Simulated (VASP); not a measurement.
# InO in VASP: a series of runs

InO is run at these levels: PBE; tasks: single point.

Everything below comes from runs of VASP 6.6.1. Logs are shortened: lines on timing, memory, paths and dates and some standing lists are left out, and cuts for length are marked.

### Step 1. The cell of the first run

The cell holds a slab with vacuum, 4 atoms: a = 3.730 Å, b = 3.730 Å, c = 15.877 Å, α = 90.00°, β = 90.00°, γ = 120.00°.

### Step 2. Single point, PBE (strain +0.080 along x and y, +0.000 along z)

Contents of INCAR:

```
SYSTEM = InO
  ALGO = Normal
  EDIFF = 1E-6
  ENCUT = 520
  GGA = PE
  ISIF = 2
  ISMEAR = 0
  LASPH = .True.
  LCHARG = .True.
  LELF = .True.
  LREAL = .False.
  LVHAR = .True.
  LWAVE = .False.
  NBANDS = 27
  NELM = 100
  PREC = Accurate
  SIGMA = 0.03
```

Contents of KPOINTS:

```
k-points
0
Gamma
  12 12 2
  0 0 0
```

Contents of POSCAR:

```
InO
1.0
    3.7299029054      0.0000000000      0.0000000000
   -1.8649514527      3.2301906697      0.0000000000
    0.0000000000      0.0000000000     15.8771000000
In O
2 2
Direct
    0.6666666667      0.3333333333      0.5900210000
    0.6666666667      0.3333333333      0.4099790000
    0.0000000000      0.0000000000      0.6398670000
    0.0000000000      0.0000000000      0.3601330000
```

Potentials or basis: VASP PAW PBE potentials, release 64 (In_d, O).

Run with:

```sh
> cat potpaw_PBE.64/In_d/POTCAR potpaw_PBE.64/O/POTCAR > POTCAR
> mpirun -np 1 vasp_std > vasp.out
```

OUTCAR:

```text
SYSTEM = InO
   EDIFF = 1E-6
   ENCUT = 520
   GGA = PE
   ISIF = 2
   ISMEAR = 0
   LASPH = .True.
   LREAL = .False.
   NELM = 100
   PREC = Accurate

 ion  position               nearest neighbor table
   1  0.667  0.333  0.590-   3 2.29   3 2.29   3 2.29   2 2.86
   2  0.667  0.333  0.410-   4 2.29   4 2.29   4 2.29   1 2.86
   3  0.000  0.000  0.640-   1 2.29   1 2.29   1 2.29
   4  0.000  0.000  0.360-   2 2.29   2 2.29   2 2.29

  LATTYP: Found a hexagonal cell.
 ALAT       =     3.7299029054
 C/A-ratio  =     4.2567059794

  Lattice vectors:

 A1 = (   3.7299029054,   0.0000000000,   0.0000000000)
 A2 = (  -1.8649514527,   3.2301906697,   0.0000000000)
 A3 = (   0.0000000000,   0.0000000000,  15.8771000000)

Analysis of symmetry for initial positions (statically):
=====================================================================
 Subroutine PRICEL returns:
 Original cell was already a primitive cell.

 Routine SETGRP: Setting up the symmetry group for a
 hexagonal supercell.

 Subroutine GETGRP returns: Found 12 space group operations
 (whereof 12 operations were pure point group operations)
 out of a pool of 24 trial point group operations.

The static configuration has the point symmetry D_3h.

Analysis of symmetry for dynamics (positions and initial velocities):
=====================================================================
 Subroutine PRICEL returns:
 Original cell was already a primitive cell.

 Routine SETGRP: Setting up the symmetry group for a
 hexagonal supercell.

 Subroutine GETGRP returns: Found 12 space group operations
 (whereof 12 operations were pure point group operations)
 out of a pool of 24 trial point group operations.

The dynamic configuration has the point symmetry D_3h.

 Subroutine INISYM returns: Found 12 space group operations
 (whereof 12 operations are pure point group operations),
 and found     1 'primitive' translations

----------------------------------------------------------------------------------------

                                     Primitive cell

[... 82 lines left out ...]
   NGX,Y,Z   is equivalent  to a cutoff of  12.48, 12.48, 12.56 a.u.
   NGXF,Y,Z  is equivalent  to a cutoff of  24.96, 24.96, 25.13 a.u.
 SYSTEM =  InO
   PREC   = accura    normal or accurate (medium, high low for compatibility)
   ISTART =      0    job   : 0-new  1-cont  2-samecut
   ICHARG =      2    charge: 1-file 2-atom 10-const
   ISPIN  =      1    spin polarized calculation?
   LNONCOLLINEAR =      F non collinear calculations
   LSORBIT =      F    spin-orbit coupling
   LASPH  =      T    aspherical Exc in radial PAW
   ENCUT  =  520.0 eV  38.22 Ry    6.18 a.u.   6.94  6.94 29.52*2*pi/ulx,y,z
   NELM   =    100;   NELMIN=  2; NELMDL= -5     # of ELM steps
   EDIFF  = 0.1E-05   stopping-criterion for ELM
   LREAL  =      F    real-space projection
   EDIFFG = 0.1E-04   stopping-criterion for IOM
   NSW    =      0    number of steps for IOM
   IBRION =     -1    ionic relax: 0-MD 1-quasi-New 2-CG
   NFREE  =      0    steps in history (QN), initial steepest desc. (CG)
   ISIF   =      2    stress and relaxation
   ISYM   =      2    0-nonsym 1-usesym 2-fastsym
   POTIM  = 0.5000    time-step for ionic-motion
   TEBEG  =    0.0;   TEEND  =   0.0 temperature during run
   PSTRESS=    0.0 pullay stress
   NELECT =      38.0000    total number of electrons
   NUPDOWN=      -1.0000    fix difference up-down
   EMIN   =  10.00;   EMAX   =-10.00  energy-range for DOS
   EFERMI =   0.00;   METHOD = LEGACY
   ISMEAR =     0;   SIGMA  =   0.03  broadening in eV -4-tet -1-fermi 0-gaus
   EFERMI_NEDOS =   21; number of points for ismear=-14 and -15
   IALGO  =     38    algorithm
   IMIX   =      4    mixing-type and parameters
     AMIX     =   0.40;   BMIX     =  1.00
     AMIX_MAG =   1.60;   BMIX_MAG =  1.00
  volume/ion in A,a.u.               =      47.82       322.73
  Fermi-wavevector in a.u.,A,eV,Ry     =   0.955221  1.805105 12.414590  0.912447
  Thomas-Fermi vector in A             =   2.084039
   LORBIT       =      0    0 simple, 1 ext, 2 COOP (PROOUT), +10 PAW based schemes
   GGA     = PE    functional components
   LHFCALC =     F    Hartree Fock is set to
   AEXX    =    0.0000 exact exchange contribution
   IVDW    =     0    specifies the selected vdW correction
   LEPSILON=     F    determine dielectric tensor
   LRPA    =     F    only Hartree local field effects (RPA)
 non-spin polarized calculation
 Gauss-broadening in eV      SIGMA  =   0.03
  energy-cutoff  :      520.00
  volume of cell :      191.29
 maximum number of plane-waves:      5177
 NGX is ok and might be reduce to    28

 number of electron      38.0000001 magnetization

 Free energy of the ion-electron system (eV)
  ---------------------------------------------------
  ext. energy  EPLUGINS =         0.00000000
  ---------------------------------------------------
  free energy    TOTEN  =       -18.78069334 eV

  energy without entropy =      -18.78069315  energy(sigma->0) =      -18.78069325

 E-fermi :  -2.3362     XC(G=0):  -4.5609

 val. band max:       -2.4272845102   @ k =   0.1667   0.1667   0.5000
 cond. band min:      -2.2557830899   @ k =   0.0000   0.0000   0.5000
 fundamental gap:      0.1715014204
 Fermi energy:        -2.3361732254

 k-point     1 :       0.0000    0.0000    0.0000
  band No.  band energies     occupation
      1     -18.9791      2.00000
      2     -18.9628      2.00000
      3     -15.9362      2.00000
      4     -15.8334      2.00000
      5     -15.8334      2.00000
      6     -15.7755      2.00000
[... 709 lines left out ...]
     26       5.7697      0.00000
     27       6.2292      0.00000

 [... further k-points ...]
[... 5 lines left out ...]
  --------------------------------------------------------------------------------------
  -------------------------------------------------------------------------------------
  Total       -7.6915028     -7.6915028     -1.4476200      0.0000000      0.0000000      0.0000000
  in kB      -64.4206229    -64.4206229    -12.1246246      0.0000000      0.0000000      0.0000000
  external PRESSURE =     -46.9886234 kB  Pullay stress =       0.0000000 kB

 VOLUME and BASIS-vectors are now :
 -----------------------------------------------------------------------------
  energy-cutoff  :      520.00
  volume of cell :      191.29
      direct lattice vectors                 reciprocal lattice vectors
     3.729902905  0.000000000  0.000000000     0.268103494  0.154789624  0.000000000
    -1.864951453  3.230190670  0.000000000     0.000000000  0.309579248  0.000000000
     0.000000000  0.000000000 15.877100000     0.000000000  0.000000000  0.062983794

 POSITION                                       TOTAL-FORCE (eV/Angst)
 -----------------------------------------------------------------------------------
      1.86495      1.07673      9.36782         0.000000      0.000000      0.963918
      1.86495      1.07673      6.50928         0.000000     -0.000000     -0.963918
      0.00000      0.00000     10.15923        -0.000000     -0.000000     -0.931745
      0.00000      0.00000      5.71787        -0.000000      0.000000      0.931745
 -----------------------------------------------------------------------------------
    total drift:                               -0.000001      0.000001      0.000000

  FREE ENERGIE OF THE ION-ELECTRON SYSTEM (eV)
  ---------------------------------------------------
  free  energy   TOTEN  =       -18.7806933421 eV

  energy  without entropy=      -18.7806931506  energy(sigma->0) =      -18.78069325
```

OSZICAR:

```text
N       E                     dE             d eps       ncg     rms          rms(c)
DAV:   1     0.374674420349E+03    0.37467E+03   -0.17493E+04  2076   0.135E+03
DAV:   2     0.392586276089E+02   -0.33542E+03   -0.32346E+03  2263   0.352E+02
DAV:   3    -0.206875783280E+02   -0.59946E+02   -0.58974E+02  2731   0.163E+02
[... 13 lines left out ...]
DAV:  17    -0.187806784062E+02   -0.20419E-04   -0.17670E-06  1857   0.128E-02    0.403E-03
DAV:  18    -0.187806887561E+02   -0.10350E-04   -0.70484E-07  1660   0.989E-03    0.135E-03
DAV:  19    -0.187806909170E+02   -0.21610E-05   -0.20997E-07  1708   0.499E-03    0.886E-04
DAV:  20    -0.187806930067E+02   -0.20897E-05   -0.11335E-07  1562   0.215E-03    0.681E-04
DAV:  21    -0.187806933421E+02   -0.33536E-06   -0.36843E-08  1609   0.201E-03
   1 F= -.18780693E+02 E0= -.18780693E+02  d E =-.191501E-06
```

Run time: 2.1 min. Hardware: 1 thread of Intel Xeon 6975P-C (Granite Rapids), shared host; peak memory 0.38 GiB.

Results:

```yaml
Free_energy: -18.7807 eV
Largest_force: 0.964 eV/Å
Band_gap_on_the_k_mesh: 0.17 eV (least direct gap 0.56 eV)
```

Forces on the atoms (eV/Å):
```
In   0.000  0.000  0.964
In   0.000  0.000 -0.964
O    0.000  0.000 -0.932
O    0.000  0.000  0.932
```

Levels at points of the mesh, in eV from the valence-band top:
```
           k point  band 16  band 17  band 18  band 19  band 20  band 21  band 22  band 23
(0.00, 0.00, 0.00)    -1.37    -1.33    -1.33    -0.39     0.17     3.01     6.30     6.36
(0.50, 0.00, 0.00)    -1.96    -1.93    -1.25    -0.18     2.32     3.19     5.29     5.83
(0.00, 0.00, 0.50)    -1.37    -1.33    -1.33    -0.39     0.17     3.01     6.08     6.83
(0.50, 0.00, 0.50)    -1.96    -1.93    -1.25    -0.18     2.32     3.19     5.29     5.83
```

Caveat: the cell differs from its parent crystal (strain +0.080 along x and y, +0.000 along z); there is no dipole correction, which matters where the two faces differ; spin-orbit coupling is left out, which moves the levels of the heavy elements.

[end of part 1 of 2]
